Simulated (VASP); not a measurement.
Here is a VASP 6.6.1 calculation.

File INCAR:

```
SYSTEM = CaZr3N2
PREC = Accurate
ENCUT = 600
EDIFF = 1E-6
ISMEAR = 0
SIGMA = 0.1
LREAL = .False.
LASPH = .True.
NELM = 60
ALGO = Normal
ISIF = 3
LWAVE = .False.
LCHARG = .False.
GGA = PE
IBRION = 2
NSW = 100
EDIFFG = -0.01
```

KPOINTS

```
Automatic mesh
0
Gamma
  12 12 4
  0 0 0
```

Contents of POSCAR:

```
CaZr3N2
1.0
    2.9445912555      0.0000000000      0.0000000000
    0.0000000000      2.9445912555      0.0000000000
    0.0000000000      0.0000000000     11.5036309850
Ca Zr N
1 3 2
Direct
    0.5000000000      0.5000000000      0.5000000000
    0.0000000000      0.0000000000      0.0000000000
    0.0000000000      0.0000000000      0.7639412255
    0.0000000000      0.0000000000      0.2360587745
    0.5000000000      0.5000000000      0.8671807216
    0.5000000000      0.5000000000      0.1328192784
```

Potentials or basis: VASP PAW PBE potentials, release 64 (Ca_sv, Zr_sv, N).

Run with:

```sh
$ cat potpaw_PBE.64/Ca_sv/POTCAR potpaw_PBE.64/Zr_sv/POTCAR potpaw_PBE.64/N/POTCAR > POTCAR
$ mpirun -np 1 vasp_std > vasp.out
```

**Question.** Predict the band gap on the k mesh.

**Answer.** Zero (bands 28 and 29 overlap by 2.29 eV).

**Question.** What does it give for the relaxed cell?

**Answer.** a = 2.944 Å, b = 2.944 Å, c = 11.518 Å, α = 90.00°, β = 90.00°, γ = 90.00°.

**Question.** What does it give for the space group after relaxing (to 0.1 Å)?

**Answer.** P4/mmm (No. 123).

**Question.** What does it give for the relaxed volume?

**Answer.** 16.64 Å³/atom.

Final structure:
```cif
data_structure
_symmetry_space_group_name_H-M 'P 1'
_symmetry_Int_Tables_number 1
_cell_length_a 2.9441
_cell_length_b 2.9441
_cell_length_c 11.5181
_cell_angle_alpha 90.000
_cell_angle_beta 90.000
_cell_angle_gamma 90.000
_cell_volume 99.84
loop_
_atom_site_label
_atom_site_type_symbol
_atom_site_fract_x
_atom_site_fract_y
_atom_site_fract_z
_atom_site_occupancy
Ca1 Ca 0.50000 0.50000 0.50000 1
Zr1 Zr 0.00000 0.00000 0.00000 1
Zr2 Zr 0.00000 0.00000 0.76352 1
Zr3 Zr 0.00000 0.00000 0.23648 1
N1 N 0.50000 0.50000 0.86774 1
N2 N 0.50000 0.50000 0.13226 1
```

Timing: the PBE cell relaxation behind this (6 atoms in its input) needed 7.4 min (wall time) on one MPI rank of Intel Xeon 6975P-C (Granite Rapids). The host was shared with other jobs, which can slow a run.
